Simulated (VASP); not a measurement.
# Co (Fm-3m) in VASP: notebook

The runs below take Co through single point, with PBE.

Everything below comes from runs of VASP 6.6.1. Logs are shortened: lines on timing, memory, paths and dates and some standing lists are left out, and cuts for length are marked.

### Step 1. The cell of the first run

Symmetry: Fm-3m, No. 225, cubic system. Conventional cell: a = 3.544 Å, b = 3.544 Å, c = 3.544 Å, α = 90.00°, β = 90.00°, γ = 90.00°. Co (site symmetry m-3m) has 12 Co at 2.51 Å within 3.3 Å.

### Step 2. Single point, PBE, collinear spin, ferromagnetic start

File INCAR:

```
SYSTEM = Co
ALGO = Normal
EDIFF = 1E-7
ENCUT = 520
GGA = PE
ISIF = 2
ISMEAR = -1
ISPIN = 2
LASPH = .TRUE.
LCHARG = .FALSE.
LMAXMIX = 4
LORBIT = 11
LREAL = .FALSE.
LWAVE = .FALSE.
MAGMOM = 2 2
NBANDS = 20
NELM = 150
PREC = Accurate
SIGMA = 0.08
```

File KPOINTS:

```
k-points
0
G
  17 17 17
  0 0 0
```

File POSCAR:

```
Co
1.0
    0.0000000000      1.7721000000      1.7721000000
   -1.7721000000      1.7721000000      0.0000000000
   -1.7721000000     -1.7721000000      3.5442000000
Co
2
Direct
    0.0000000000      0.0000000000      0.0000000000
    0.0000000000      0.5000000000      0.5000000000
```

Potentials or basis: VASP PAW PBE potentials, release 64 (Co).

The run is started by

```console
> cat potpaw_PBE.64/Co/POTCAR > POTCAR
> mpirun -np 1 vasp_std > vasp.out
```

OUTCAR:

```text
SYSTEM = Co
   EDIFF = 1E-7
   ENCUT = 520
   GGA = PE
   ISIF = 2
   ISMEAR = -1
   ISPIN = 2
   LASPH = .TRUE.
   LORBIT = 11
   LREAL = .FALSE.
   NELM = 150
   PREC = Accurate

 ion  position               nearest neighbor table
   1  0.000  0.000  0.000-   2 2.51   2 2.51   2 2.51   2 2.51   2 2.51   2 2.51
   2  0.000  0.500  0.500-   1 2.51   1 2.51   1 2.51   1 2.51   1 2.51   1 2.51

  LATTYP: Found a trigonal (rhomboedric) cell.
 ALAT       =     4.3407407732
 COS(alpha) =     0.8333333333

  Lattice vectors:

 A1 = (  -3.5442000000,  -1.7721000000,   1.7721000000)
 A2 = (  -1.7721000000,  -3.5442000000,   1.7721000000)
 A3 = (  -1.7721000000,  -1.7721000000,   3.5442000000)

Analysis of symmetry for initial positions (statically):
=====================================================================
 Subroutine PRICEL returns following result:

  LATTYP: Found a face centered cubic cell.
 ALAT       =     3.5442000000
[... 12 lines left out ...]
 Subroutine GETGRP returns: Found 12 space group operations
 (whereof 12 operations were pure point group operations)
 out of a pool of 12 trial point group operations.

The static configuration has the point symmetry D_3d.

Analysis of symmetry for dynamics (positions and initial velocities):
=====================================================================
 Subroutine PRICEL returns following result:

  LATTYP: Found a face centered cubic cell.
 ALAT       =     3.5442000000
[... 12 lines left out ...]
 Subroutine GETGRP returns: Found 12 space group operations
 (whereof 12 operations were pure point group operations)
 out of a pool of 12 trial point group operations.

The dynamic configuration has the point symmetry D_3d.

Analysis of structural, dynamic, and magnetic symmetry:
=====================================================================
 Subroutine PRICEL returns following result:

  LATTYP: Found a face centered cubic cell.
 ALAT       =     3.5442000000
[... 12 lines left out ...]
 Subroutine GETGRP returns: Found 12 space group operations
 (whereof 12 operations were pure point group operations)
 out of a pool of 12 trial point group operations.

The overall configuration has the point symmetry D_3d.

 Subroutine INISYM returns: Found 12 space group operations
 (whereof 12 operations are pure point group operations),
 and found     2 'primitive' translations

----------------------------------------------------------------------------------------

                                     Primitive cell

  volume of cell :      11.1300

  direct lattice vectors                    reciprocal lattice vectors
     1.772100000  1.772100000  0.000000000     0.282151120  0.282151120 -0.282151120
     0.000000000  1.772100000  1.772100000    -0.282151120  0.282151120  0.282151120
     1.772100000  0.000000000  1.772100000     0.282151120 -0.282151120  0.282151120
[... 104 lines left out ...]
  Fermi-wavevector in a.u.,A,eV,Ry     =   1.525191  2.882192 31.649958  2.326206
  Thomas-Fermi vector in A             =   2.633395
   LORBIT       =     11    0 simple, 1 ext, 2 COOP (PROOUT), +10 PAW based schemes
   GGA     = PE    functional components
   LHFCALC =     F    Hartree Fock is set to
   AEXX    =    0.0000 exact exchange contribution
   IVDW    =     0    specifies the selected vdW correction
   LEPSILON=     F    determine dielectric tensor
   LRPA    =     F    only Hartree local field effects (RPA)
 spin polarized calculation
  energy-cutoff  :      520.00
  volume of cell :       22.26
 maximum number of plane-waves:       612
   NGX =  9   NGY =  9   NGZ = 17

 number of electron      18.0000007 magnetization       3.3234501

 Free energy of the ion-electron system (eV)
  ---------------------------------------------------
  ext. energy  EPLUGINS =         0.00000000
  ---------------------------------------------------
  free energy    TOTEN  =       -14.05653631 eV

  energy without entropy =      -14.00686704  energy(sigma->0) =      -14.03170167

 E-fermi :  10.0020     XC(G=0): -13.2555

 val. band max:       10.0000750815   @ k =  -0.0588   0.0588   0.3529
 cond. band min:      10.0024967300   @ k =  -0.0588   0.0588   0.2353
 fundamental gap:      0.0024216484
 Fermi energy:        10.0020143979

 spin component 1

 k-point     1 :       0.0000    0.0000    0.0000
  band No.  band energies     occupation
      1       1.1284      1.00000
      2       4.8970      1.00000
      3       7.1755      1.00000
      4       7.1755      1.00000
      5       7.3089      1.00000
      6       7.3093      1.00000
[... 541 lines left out ...]
     19      34.6015      0.00000
     20      35.8912      0.00000

 [... further k-points ...]

 spin component 2

 k-point     1 :       0.0000    0.0000    0.0000
  band No.  band energies     occupation
      1       1.1451      1.00000
      2       5.8208      1.00000
      3       8.9008      1.00000
      4       8.9008      1.00000
      5       8.9015      1.00000
      6       8.9019      1.00000
[... 541 lines left out ...]
     19      34.7846      0.00000
     20      36.1977      0.00000

 [... further k-points ...]
[... 5 lines left out ...]
  --------------------------------------------------------------------------------------
  -------------------------------------------------------------------------------------
  Total       -0.6049652     -0.6049652     -0.6049652     -0.0055400      0.0055400      0.0055400
  in kB      -43.5427963    -43.5427963    -43.5427963     -0.3987486      0.3987486      0.3987486
  external PRESSURE =     -43.5427963 kB  Pullay stress =       0.0000000 kB

 VOLUME and BASIS-vectors are now :
 -----------------------------------------------------------------------------
  energy-cutoff  :      520.00
  volume of cell :       22.26
      direct lattice vectors                 reciprocal lattice vectors
     0.000000000  1.772100000  1.772100000     0.282151120  0.282151120  0.282151120
    -1.772100000  1.772100000  0.000000000    -0.423226680  0.141075560 -0.141075560
    -1.772100000 -1.772100000  3.544200000    -0.141075560 -0.141075560  0.141075560

 POSITION                                       TOTAL-FORCE (eV/Angst)
 -----------------------------------------------------------------------------------
      0.00000      0.00000      0.00000        -0.000000      0.000000     -0.000000
     -1.77210      0.00000      1.77210         0.000000     -0.000000      0.000000
 -----------------------------------------------------------------------------------
    total drift:                               -0.000000     -0.000000      0.000000

  FREE ENERGIE OF THE ION-ELECTRON SYSTEM (eV)
  ---------------------------------------------------
  free  energy   TOTEN  =       -14.0565363075 eV

  energy  without entropy=      -14.0068670352  energy(sigma->0) =      -14.03170167

 total charge

# of ion       s       p       d       tot
------------------------------------------
    1        0.480   0.502   7.240   8.223
    2        0.480   0.502   7.240   8.223
--------------------------------------------------
tot          0.960   1.005  14.481  16.446

 magnetization (x)

# of ion       s       p       d       tot
------------------------------------------
    1       -0.012  -0.047   1.742   1.683
    2       -0.012  -0.047   1.742   1.683
--------------------------------------------------
tot         -0.024  -0.095   3.485   3.366
```

It took 4.5 min on 1 thread of Intel Xeon Platinum 8488C (Sapphire Rapids), shared host; peak memory 0.39 GiB.

Results:

| Item | Value |
| --- | --- |
| Free energy | -14.0565 eV |
| Pressure | -4.4 GPa |
| Net moment | 3.32 μB per cell |
| Site moments | Co +1.68 μB |
| Valence electrons inside the program's atomic spheres | Co 8.22 |

### Step 3. Single point, PBE, collinear spin, antiferromagnetic start

File INCAR:

```
SYSTEM = Co
  ALGO = Normal
  EDIFF = 1E-6
  ENCUT = 520
  GGA = PE
  ISIF = 2
  ISMEAR = -1
  ISPIN = 2
  LASPH = .TRUE.
  LCHARG = .FALSE.
  LMAXMIX = 4
  LORBIT = 11
  LREAL = .FALSE.
  LWAVE = .FALSE.
  MAGMOM = 2 -2
  NBANDS = 20
  NELM = 150
  PREC = Accurate
  SIGMA = 0.08
```

KPOINTS is that of step 2.

POSCAR is that of step 2.

Potentials or basis: VASP PAW PBE potentials, release 64 (Co).

The run is started by

```console
> cat potpaw_PBE.64/Co/POTCAR > POTCAR
> mpirun -np 1 vasp_std > vasp.out
```

Run time: 4.8 min. Hardware: 1 thread of Intel Xeon Platinum 8488C (Sapphire Rapids), shared host; peak memory 0.39 GiB.

The run converged, but its numbers aren't listed here, since they failed a check.

Caveat: the result breaks the symmetry of the cell.

### Step 4. Single point, PBE

File INCAR:

```
SYSTEM = Co
PREC = Accurate
ENCUT = 520
EDIFF = 1E-6
ISMEAR = -1
SIGMA = 0.08
LREAL = .False.
LASPH = .True.
NELM = 100
ALGO = Normal
ISIF = 2
LWAVE = .False.
LCHARG = .True.
GGA = PE
LELF = .True.
LVHAR = .True.
NBANDS = 16
```

File KPOINTS:

```
regular mesh
0
Gamma
  17 17 17
  0 0 0
```

POSCAR is that of step 3.

The run is started by

```console
> cat potpaw_PBE.64/Co/POTCAR > POTCAR
> mpirun -np 1 vasp_std > vasp.out
```

Wall time 3.1 min (1 thread of Intel Xeon 8259CL, shared host); peak memory 0.26 GiB.

Results (log left out):

```
Free energy            : -13.6355 eV
Pressure               : -16.2 GPa
Band gap on the k mesh : zero (band 9 reaches 10.20 eV, above the bottom of band 10 at 9.02 eV)
```

Levels at points of the mesh, in eV from the Fermi level:
```tsv
k point	band 5	band 6	band 7	band 8	band 9	band 10	band 11	band 12	band 13	band 14
(0.00, 0.00, 0.00)	-1.71	-1.71	-1.71	-0.51	-0.51	-0.02	0.30	0.30	6.60	21.53
```

Caveat: the run has no spin polarisation. Spin polarisation is off, so any magnetic state and its effect on volume and gap are missing.

### Step 5. Single point, PBE, collinear spin, ferromagnetic start

File INCAR:

```
PREC = Accurate ; ENCUT = 520
EDIFF = 1E-7 ; ISMEAR = -1
SIGMA = 0.08 ; LREAL = F
LASPH = T ; NELM = 150
ALGO = Normal ; ISIF = 2
LWAVE = F ; LCHARG = T
ISPIN = 2 ; MAGMOM = 2 2
LORBIT = 11 ; LMAXMIX = 4
GGA = PE ; LELF = T
LVHAR = T ; NBANDS = 20
```

File KPOINTS:

```
regular mesh
0
Gamma
  17 17 17
```

POSCAR is that of step 4.

Potentials or basis: VASP PAW PBE potentials, release 64 (Co).

The run is started by

```console
> cat potpaw_PBE.64/Co/POTCAR > POTCAR
> mpirun -np 1 vasp_std > vasp.out
```

OUTCAR:

```text
PREC = Accurate
   ENCUT = 520
   EDIFF = 1E-7
   ISMEAR = -1
   LREAL = F
   LASPH = T
   NELM = 150
   ISIF = 2
   ISPIN = 2
   LORBIT = 11
   GGA = PE

 ion  position               nearest neighbor table
   1  0.000  0.000  0.000-   2 2.51   2 2.51   2 2.51   2 2.51   2 2.51   2 2.51
   2  0.000  0.500  0.500-   1 2.51   1 2.51   1 2.51   1 2.51   1 2.51   1 2.51

  LATTYP: Found a trigonal (rhomboedric) cell.
 ALAT       =     4.3407407732
 COS(alpha) =     0.8333333333

  Lattice vectors:

 A1 = (  -3.5442000000,  -1.7721000000,   1.7721000000)
 A2 = (  -1.7721000000,  -3.5442000000,   1.7721000000)
 A3 = (  -1.7721000000,  -1.7721000000,   3.5442000000)

Analysis of symmetry for initial positions (statically):
=====================================================================
 Subroutine PRICEL returns following result:

  LATTYP: Found a face centered cubic cell.
 ALAT       =     3.5442000000
[... 12 lines left out ...]
 Subroutine GETGRP returns: Found 12 space group operations
 (whereof 12 operations were pure point group operations)
 out of a pool of 12 trial point group operations.
[... 758 lines left out ...]

 k-point     1 :       0.0000    0.0000    0.0000
  band No.  band energies     occupation
      1       1.1451      1.00000
      2       5.8208      1.00000
      3       8.9008      1.00000
      4       8.9008      1.00000
      5       8.9015      1.00000
      6       8.9019      1.00000
[... 541 lines left out ...]
     19      34.7846      0.00000
     20      36.1977      0.00000

 [... further k-points ...]
[... 5 lines left out ...]
  --------------------------------------------------------------------------------------
  -------------------------------------------------------------------------------------
  Total       -0.6049652     -0.6049652     -0.6049652     -0.0055400      0.0055400      0.0055400
  in kB      -43.5427963    -43.5427963    -43.5427963     -0.3987486      0.3987486      0.3987486
  external PRESSURE =     -43.5427963 kB  Pullay stress =       0.0000000 kB

 VOLUME and BASIS-vectors are now :
 -----------------------------------------------------------------------------
  energy-cutoff  :      520.00
  volume of cell :       22.26
      direct lattice vectors                 reciprocal lattice vectors
     0.000000000  1.772100000  1.772100000     0.282151120  0.282151120  0.282151120
    -1.772100000  1.772100000  0.000000000    -0.423226680  0.141075560 -0.141075560
    -1.772100000 -1.772100000  3.544200000    -0.141075560 -0.141075560  0.141075560

 POSITION                                       TOTAL-FORCE (eV/Angst)
 -----------------------------------------------------------------------------------
      0.00000      0.00000      0.00000        -0.000000      0.000000     -0.000000
     -1.77210      0.00000      1.77210         0.000000     -0.000000      0.000000
 -----------------------------------------------------------------------------------
    total drift:                               -0.000000     -0.000000      0.000000

  FREE ENERGIE OF THE ION-ELECTRON SYSTEM (eV)
  ---------------------------------------------------
  free  energy   TOTEN  =       -14.0565363075 eV

  energy  without entropy=      -14.0068670352  energy(sigma->0) =      -14.03170167

 total charge

# of ion       s       p       d       tot
------------------------------------------
    1        0.480   0.502   7.240   8.223
    2        0.480   0.502   7.240   8.223
--------------------------------------------------
tot          0.960   1.005  14.481  16.446

 magnetization (x)

# of ion       s       p       d       tot
------------------------------------------
    1       -0.012  -0.047   1.742   1.683
    2       -0.012  -0.047   1.742   1.683
--------------------------------------------------
tot         -0.024  -0.095   3.485   3.366
```

OSZICAR:

```text
N       E                     dE             d eps       ncg     rms          rms(c)
DAV:   1     0.866357150894E+02    0.86636E+02   -0.78462E+03 41592   0.118E+03
DAV:   2    -0.113132816050E+02   -0.97949E+02   -0.88130E+02 40008   0.216E+02
DAV:   3    -0.160399332360E+02   -0.47267E+01   -0.45231E+01 44184   0.576E+01
DAV:   4    -0.161206324932E+02   -0.80699E-01   -0.80607E-01 48344   0.659E+00
DAV:   5    -0.161230972115E+02   -0.24647E-02   -0.24645E-02 45648   0.105E+00    0.145E+01
DAV:   6    -0.144955812057E+02    0.16275E+01   -0.74030E+00 43252   0.559E+01    0.712E+00
DAV:   7    -0.140902540646E+02    0.40533E+00   -0.11471E+00 45060   0.203E+01    0.379E+00
DAV:   8    -0.140716271774E+02    0.18627E-01   -0.16214E-02 51948   0.123E+00    0.172E+00
DAV:   9    -0.140568969568E+02    0.14730E-01   -0.29950E-03 61048   0.105E+00    0.459E-01
DAV:  10    -0.140565867651E+02    0.31019E-03   -0.67217E-04 51232   0.330E-01    0.102E-01
DAV:  11    -0.140565361329E+02    0.50632E-04   -0.61192E-05 55184   0.107E-01    0.368E-02
DAV:  12    -0.140565352761E+02    0.85685E-06   -0.85424E-06 43840   0.324E-02    0.172E-02
DAV:  13    -0.140565365528E+02   -0.12768E-05   -0.17731E-06 50864   0.136E-02    0.566E-03
DAV:  14    -0.140565364390E+02    0.11382E-06   -0.19470E-07 42956   0.368E-03    0.148E-03
DAV:  15    -0.140565363006E+02    0.13843E-06   -0.10730E-08 21464   0.121E-03    0.671E-04
DAV:  16    -0.140565363075E+02   -0.69583E-08   -0.38042E-09 21148   0.697E-04
   1 F= -.14056536E+02 E0= -.14031702E+02  d E =-.496693E-01  mag=     3.3234
```

It took 8.8 min on 1 thread of Intel Xeon Platinum 8124M at 3.00GHz (Skylake/Cascade Lake), shared host; peak memory 0.39 GiB.

What came out:

```
Free energy                                           : -14.0565 eV
Pressure                                              : -4.4 GPa
Net moment                                            : 3.32 μB per cell
Site moments                                          : Co +1.68 μB
Valence electrons inside the program's atomic spheres : Co 8.22
```

Levels at points of the mesh, in eV from the Fermi level:
Spin up:
```
           k point  band 7  band 8  band 9  band 10  band 11  band 12  band 13  band 14  band 15  band 16
(0.00, 0.00, 0.00)   -2.69   -1.71   -1.71    -0.84    -0.84    -0.28     5.89    21.39    22.82    24.43
```
Spin down:
| k point | band 3 | band 4 | band 5 | band 6 | band 7 | band 8 | band 9 | band 10 | band 11 | band 12 |
| --- | --- | --- | --- | --- | --- | --- | --- | --- | --- | --- |
| (0.00, 0.00, 0.00) | -1.10 | -1.10 | -1.10 | -1.10 | -1.10 | -0.33 | 0.31 | 0.31 | 1.10 | 1.10 |
